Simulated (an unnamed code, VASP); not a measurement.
**AlN: VASP beside the unnamed code**

```
Al N
1.0
    -3.11356    0.00000    0.00000
     0.00000    5.39284    0.00000
     1.55678   -2.69642   -4.98335
Al N
4 4
Direct
  0.00490 0.33378 0.99849
  0.50490 0.83378 0.99849
  0.24359 0.91471 0.49849
  0.74359 0.41471 0.49849
  0.80321 0.14419 0.61651
  0.30321 0.64419 0.61651
  0.06331 0.72233 0.11651
  0.56331 0.22233 0.11651
```

Change from the starting cell: mode 4 frozen in at -0.018 Å and mode 15 at +0.014 Å (largest displacements).

Alike in both runs: task single point; functional PBEsol; k mesh 8 × 8 × 8; occupations gaussian, width 0.05 eV; no spin polarisation.

|  | VASP | unnamed code |
| --- | --- | --- |
| version | VASP 6.6.1 | unnamed code |
| potentials or method | VASP PAW PBE potentials, release 64 (Al, N) | scalar-relativistic, plane waves, PAW |
| plane-wave cutoff (eV) | 520 | 520 |
| valence electrons in the cell | 32 | 32 |

VASP gave:

```
gap on the k mesh at the Fermi level (eV)                     : 4.11
least direct gap on the mesh (eV)                             : 4.11
pressure (GPa)                                                : 0.1
traceless stress, the component that is largest in VASP (GPa) : 1.65
rms of the force components (eV/Å)                            : 0.181
```

Problem. Estimate the unnamed code's values.

Solution. gap on the k mesh at the Fermi level (eV): 4.09; least direct gap on the mesh (eV): 4.09; pressure (GPa): 0.1; traceless stress, the component that is largest in VASP (GPa): 1.63; rms of the force components (eV/Å): 0.179.

VASP's potentials were made for PBE, not for PBEsol, and the unnamed code warns of the same on its side. Atom by atom the forces differ by 0.002 eV/Å (rms over components).

How long it took:

|  | VASP | unnamed code |
| --- | --- | --- |
| wall time | not given | 15 s |
| run on | 1 core | 2 threads |
| processor | AMD EPYC 9R45 (Zen 5) | Arm Neoverse V1 |
| launch command | `mpirun -np 1 vasp_std > vasp.out` | `dft run input.yaml --threads 2 --pin off --max-ram 4096MiB --backend cpu --events-out ev --progress --plain --runs-dir out` |

Each run was timed once on a shared host, so it is rough. A time includes anything else that the run computed. The unnamed code was a development build. These times show the scale of the cost.
